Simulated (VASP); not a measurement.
# VMoS4 (P-6m2) in VASP: single point with PBE

Aim: the single point of VMoS4 with PBE.

Program: VASP 6.6.1. These are calculated values, not measurements. Logs are shortened: lines on timing, memory, paths and dates and some standing lists are left out, and cuts for length are marked.

## (1) The cell of the first run

The structure is hexagonal, space group P-6m2 (No. 187). The conventional cell has a = 3.177 Å, b = 3.177 Å, c = 14.899 Å, α = 90.00°, β = 90.00°, γ = 120.00°. Within 3.2 Å of V (site symmetry -6m2) lie 6 S at 2.36 Å and 6 V at 3.18 Å. Within 3.2 Å of Mo (site symmetry -6m2) lie 6 S at 2.41 Å and 6 Mo at 3.18 Å. S (site symmetry 3m) has 3 Mo at 2.41 Å and 7 S at 3.13 to 3.18 Å within 3.2 Å. S (site symmetry 3m) has 3 V at 2.36 Å and 7 S at 2.96 to 3.18 Å within 3.2 Å.

## (2) Single point, PBE

Input file POSCAR:

```
VMoS4
1.0
    3.1769696504      0.0000000000      0.0000000000
   -1.5884848252      2.7513364243      0.0000000000
    0.0000000000      0.0000000000     14.8992977087
V Mo S
1 1 4
Direct
    0.0000000000      0.0000000000      0.5000000000
    0.0000000000      0.0000000000      0.0000000000
    0.3333333333      0.6666666667      0.1050322651
    0.3333333333      0.6666666667      0.5993367859
    0.3333333333      0.6666666667      0.4006632141
    0.3333333333      0.6666666667      0.8949677349
```

Input file INCAR.step1:

```
SYSTEM = VMoS4
  ALGO = Normal
  EDIFF = 1E-7
  ENCUT = 520
  GGA = PE
  ISIF = 2
  ISMEAR = 0
  LASPH = .TRUE.
  LCHARG = .TRUE.
  LMAXMIX = 4
  LREAL = .FALSE.
  LWAVE = .FALSE.
  NBANDS = 34
  NELM = 100
  PREC = Accurate
  SIGMA = 0.1
```

Input file KPOINTS.step1:

```
k-points
0
G
  12 12 4
  0 0 0
```

Input file INCAR.step2:

```
SYSTEM = VMoS4
  ALGO = Normal
  EDIFF = 1E-7
  ENCUT = 520
  GGA = PE
  ICHARG = 11
  ISIF = 2
  ISMEAR = -5
  LASPH = .TRUE.
  LCHARG = .FALSE.
  LMAXMIX = 4
  LORBIT = 11
  LREAL = .FALSE.
  LWAVE = .FALSE.
  NBANDS = 34
  NEDOS = 2001
  NELM = 100
  PREC = Accurate
  SIGMA = 0.1
```

Input file KPOINTS.step2:

```
k-points
0
G
  18 18 6
  0 0 0
```

Potentials or basis: VASP PAW PBE potentials, release 64 (V_sv, Mo_sv, S).

Run with:

```sh
cat potpaw_PBE.64/V_sv/POTCAR potpaw_PBE.64/Mo_sv/POTCAR potpaw_PBE.64/S/POTCAR > POTCAR
cp INCAR.step1 INCAR
cp KPOINTS.step1 KPOINTS
mpirun -np 1 vasp_std > vasp.out
cp INCAR.step2 INCAR
cp KPOINTS.step2 KPOINTS
mpirun -np 1 vasp_std > vasp.out
```

OUTCAR:

```text
SYSTEM = VMoS4
   EDIFF = 1E-7
   ENCUT = 520
   GGA = PE
   ICHARG = 11
   ISIF = 2
   ISMEAR = -5
   LASPH = .TRUE.
   LORBIT = 11
   LREAL = .FALSE.
   NELM = 100
   PREC = Accurate

 ion  position               nearest neighbor table
   1  0.000  0.000  0.500-   4 2.36   5 2.36   4 2.36   5 2.36   4 2.36   5 2.36
   2  0.000  0.000  0.000-   3 2.41   6 2.41   3 2.41   6 2.41   3 2.41   6 2.41
   3  0.333  0.667  0.105-   2 2.41   2 2.41   2 2.41
   4  0.333  0.667  0.599-   1 2.36   1 2.36   1 2.36
   5  0.333  0.667  0.401-   1 2.36   1 2.36   1 2.36
   6  0.333  0.667  0.895-   2 2.41   2 2.41   2 2.41

  LATTYP: Found a hexagonal cell.
 ALAT       =     3.1769696504
 C/A-ratio  =     4.6897828271

  Lattice vectors:

 A1 = (   3.1769696504,   0.0000000000,   0.0000000000)
 A2 = (  -1.5884848252,   2.7513364243,   0.0000000000)
 A3 = (   0.0000000000,   0.0000000000,  14.8992977087)

Analysis of symmetry for initial positions (statically):
=====================================================================
 Subroutine PRICEL returns:
 Original cell was already a primitive cell.

 Routine SETGRP: Setting up the symmetry group for a
 hexagonal supercell.

 Subroutine GETGRP returns: Found 12 space group operations
 (whereof 12 operations were pure point group operations)
 out of a pool of 24 trial point group operations.

The static configuration has the point symmetry D_3h.

Analysis of symmetry for dynamics (positions and initial velocities):
=====================================================================
 Subroutine PRICEL returns:
 Original cell was already a primitive cell.

 Routine SETGRP: Setting up the symmetry group for a
 hexagonal supercell.

 Subroutine GETGRP returns: Found 12 space group operations
 (whereof 12 operations were pure point group operations)
 out of a pool of 24 trial point group operations.

The dynamic configuration has the point symmetry D_3h.

 Subroutine INISYM returns: Found 12 space group operations
 (whereof 12 operations are pure point group operations),
 and found     1 'primitive' translations

----------------------------------------------------------------------------------------

                                     Primitive cell

  volume of cell :     130.2335

[... 109 lines left out ...]
   NELECT =      51.0000    total number of electrons
   NUPDOWN=      -1.0000    fix difference up-down
   EMIN   =  10.00;   EMAX   =-10.00  energy-range for DOS
   EFERMI =   0.00;   METHOD = LEGACY
   ISMEAR =    -5;   SIGMA  =   0.10  broadening in eV -4-tet -1-fermi 0-gaus
   EFERMI_NEDOS =   21; number of points for ismear=-14 and -15
   IALGO  =     38    algorithm
   IMIX   =      4    mixing-type and parameters
     AMIX     =   0.40;   BMIX     =  1.00
     AMIX_MAG =   1.60;   BMIX_MAG =  1.00
  volume/ion in A,a.u.               =      21.71       146.48
  Fermi-wavevector in a.u.,A,eV,Ry     =   1.197726  2.263373 19.518195  1.434547
  Thomas-Fermi vector in A             =   2.333633
   LORBIT       =     11    0 simple, 1 ext, 2 COOP (PROOUT), +10 PAW based schemes
   GGA     = PE    functional components
   LHFCALC =     F    Hartree Fock is set to
   AEXX    =    0.0000 exact exchange contribution
   IVDW    =     0    specifies the selected vdW correction
   LEPSILON=     F    determine dielectric tensor
   LRPA    =     F    only Hartree local field effects (RPA)
 non-spin polarized calculation
 Fermi weights with tetrahedron method with Bloechl corrections
  energy-cutoff  :      520.00
  volume of cell :      130.23
 maximum number of plane-waves:      3538
 NGX is ok and might be reduce to    24

 number of electron      51.0000004 magnetization

 Free energy of the ion-electron system (eV)
  ---------------------------------------------------
  ext. energy  EPLUGINS =         0.00000000
  ---------------------------------------------------
  free energy    TOTEN  =       -41.69441977 eV

  energy without entropy =      -41.69441977  energy(sigma->0) =      -41.69441977

 E-fermi :   4.0559     XC(G=0):  -9.2046

 val. band max:        4.0387692538   @ k =   0.3889   0.1111   0.5000
 cond. band min:       4.0633507165   @ k =   0.2222   0.0556   0.0000
 fundamental gap:      0.0245814627
 Fermi energy:         4.0558835910

 k-point     1 :       0.0000    0.0000    0.0000
  band No.  band energies     occupation
      1     -60.2386      2.00000
      2     -56.8906      2.00000
      3     -34.0484      2.00000
      4     -34.0354      2.00000
      5     -34.0354      2.00000
      6     -31.0341      2.00000
[... 877 lines left out ...]
     33       7.7143      0.00000
     34       8.2326      0.00000

 [... further k-points ...]

------------------------ aborting loop because EDIFF is reached ----------------------------------------

  FORCE on cell =-STRESS in cart. coord.  units (eV):
  Direction    XX          YY          ZZ          XY          YZ          ZX
  --------------------------------------------------------------------------------------
  -------------------------------------------------------------------------------------
  Total       -0.1759595     -0.1759595     -0.1633261      0.0000000     -0.0000000      0.0000000
  in kB       -2.1647152     -2.1647152     -2.0092946      0.0000000     -0.0000000      0.0000000
  external PRESSURE =      -2.1129083 kB  Pullay stress =       0.0000000 kB

 VOLUME and BASIS-vectors are now :
 -----------------------------------------------------------------------------
  energy-cutoff  :      520.00
  volume of cell :      130.23
      direct lattice vectors                 reciprocal lattice vectors
     3.176969650  0.000000000  0.000000000     0.314765361  0.181729866  0.000000000
    -1.588484825  2.751336424  0.000000000     0.000000000  0.363459732  0.000000000
     0.000000000  0.000000000 14.899297709     0.000000000  0.000000000  0.067117257

 POSITION                                       TOTAL-FORCE (eV/Angst)
 -----------------------------------------------------------------------------------
      0.00000      0.00000      7.44965         0.000000      0.000000      0.000000
      0.00000      0.00000      0.00000        -0.000000     -0.000000      0.000000
     -0.00000      1.83422      1.56491         0.000000     -0.000000     -0.008848
     -0.00000      1.83422      8.92970        -0.000000     -0.000000      0.006302
     -0.00000      1.83422      5.96960        -0.000000     -0.000000     -0.006302
     -0.00000      1.83422     13.33439         0.000000     -0.000000      0.008848
 -----------------------------------------------------------------------------------
    total drift:                                0.000172     -0.000099      0.000000

  FREE ENERGIE OF THE ION-ELECTRON SYSTEM (eV)
  ---------------------------------------------------
  free  energy   TOTEN  =       -41.6944197690 eV

  energy  without entropy=      -41.6944197690  energy(sigma->0) =      -41.69441977

 total charge

# of ion       s       p       d       tot
------------------------------------------
    1        2.248   6.249   3.044  11.541
    2        2.289   6.218   3.936  12.443
    3        1.363   2.337   0.000   3.701
    4        1.364   2.335   0.000   3.700
    5        1.364   2.335   0.000   3.700
    6        1.363   2.337   0.000   3.701
--------------------------------------------------
tot          9.993  21.812   6.980  38.785
```

OSZICAR.step1:

```text
N       E                     dE             d eps       ncg     rms          rms(c)
DAV:   1     0.471343396920E+03    0.47134E+03   -0.26245E+04  4332   0.139E+03
DAV:   2    -0.130678160143E+02   -0.48441E+03   -0.46621E+03  4554   0.377E+02
DAV:   3    -0.459532531588E+02   -0.32885E+02   -0.32006E+02  4792   0.912E+01
DAV:   4    -0.468529011695E+02   -0.89965E+00   -0.89311E+00  4760   0.147E+01
[... 15 lines left out ...]
DAV:  20    -0.417027013974E+02   -0.74477E-06   -0.21631E-05  4098   0.314E-02    0.141E-02
DAV:  21    -0.417027011894E+02    0.20798E-06   -0.61748E-06  4104   0.198E-02    0.702E-03
DAV:  22    -0.417027010584E+02    0.13101E-06   -0.15020E-06  3840   0.569E-03    0.568E-03
DAV:  23    -0.417027007615E+02    0.29686E-06   -0.34272E-07  3482   0.399E-03    0.301E-03
DAV:  24    -0.417027006787E+02    0.82862E-07   -0.17439E-07  3304   0.259E-03
   1 F= -.41702701E+02 E0= -.41694396E+02  d E =-.166102E-01
```

Wall time 7.7 min (1 thread of Intel Xeon Platinum 8488C (Sapphire Rapids), shared host); peak memory 0.66 GiB.

Results:

| Item | Value |
| --- | --- |
| Valence electrons inside the program's atomic spheres | V 11.54; Mo 12.44; S 3.70 |

Caveat: this functional lacks dispersion, which binds layers or chains, so the pressure and a relaxed spacing across them are unreliable; an odd number of electrons without spin polarisation forces a metal; a magnetic or distorted state may lie lower; the run has no spin polarisation.
